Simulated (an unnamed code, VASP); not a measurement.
Two plane-wave programs on ZnS

File INCAR:

```
PREC = Accurate ; ENCUT = 500
EDIFF = 1E-7 ; ISMEAR = 0
SIGMA = 0.05 ; LREAL = F
LASPH = T ; NELM = 120
ALGO = Normal ; ISIF = 3
LWAVE = F ; LCHARG = F
GGA = PE ; IBRION = 2
NSW = 80 ; EDIFFG = -0.03
GGA_COMPAT = F ; NELMIN = 4
```

KPOINTS

```
Automatic mesh
0
Gamma
  6 6 4
```

POSCAR

```
ZnS
1.0
    3.8110000000      0.0000000000      0.0000000000
   -1.9055000000      3.3004228138      0.0000000000
    0.0000000000      0.0000000000      6.2340000000
Zn S
2 2
Direct
    0.3333333333      0.6666666667      0.0000000000
    0.6666666667      0.3333333333      0.5000000000
    0.3333333333      0.6666666667      0.3850000000
    0.6666666667      0.3333333333      0.8850000000
```

Input for the unnamed code:

```yaml
crystal:
  lattice:
    - [3.811, 0.0, 0.0]
    - [-1.9055, 3.3004228138, 0.0]
    - [0.0, 0.0, 6.234]
  atoms:
    - { symbol: Zn, position: [0.3333333333, 0.6666666667, 0.0] }
    - { symbol: Zn, position: [0.6666666667, 0.3333333333, 0.5] }
    - { symbol: S, position: [0.3333333333, 0.6666666667, 0.385] }
    - { symbol: S, position: [0.6666666667, 0.3333333333, 0.885] }
basis:
  ecutwfc: 420
  ecutrho_ratio: 4
kpoints:
  mp_grid: { grid: [6, 6, 4] }
hamiltonian:
  xc: pbe
scf:
  occupations: { method: gaussian, width: 0.05 }
output:
  forces: true
  stress: true
  eigenvalues: true
relax:
  f_tol: 0.03
  max_steps: 60
  cell: { stress_tol: 0.3 }
```

Alike in both runs: task relaxation of cell and atoms; functional PBE; k mesh 6 × 6 × 4; occupations gaussian, width 0.05 eV; no spin polarisation.

|  | VASP | unnamed code |
| --- | --- | --- |
| version | VASP 6.6.1 | unnamed code |
| potentials or method | VASP PAW PBE potentials, release 64 (Zn, S) | scalar-relativistic, plane waves, PAW |
| plane-wave cutoff (eV) | 500 | 420 |
| valence electrons in the cell | 36 | 36 |

```tsv
	VASP	unnamed code	unnamed code less VASP
gap on the k mesh at the Fermi level, each at its own relaxed structure (eV)	2.08	2.08	-0.005
relaxed volume (Å³/atom)	20.22	20.19	-0.030
relaxed length of the cell vector where the two differ most in proportion (Å)	3.852	3.846	-0.0054
```

Cost of the runs:

- unnamed code: 37 s of wall time on 1 thread of an Intel Xeon at 2.5 GHz (Skylake/Cascade Lake), started by `dft run input.yaml --threads 1 --pin off --max-ram 2560MiB --backend cpu --events-out ev --progress --plain --runs-dir out`.

Each run was timed once on a shared host, so it is rough. The unnamed code's time covers its whole relaxation, of 5 steps. The unnamed code was a development build. These times show the scale of the cost.
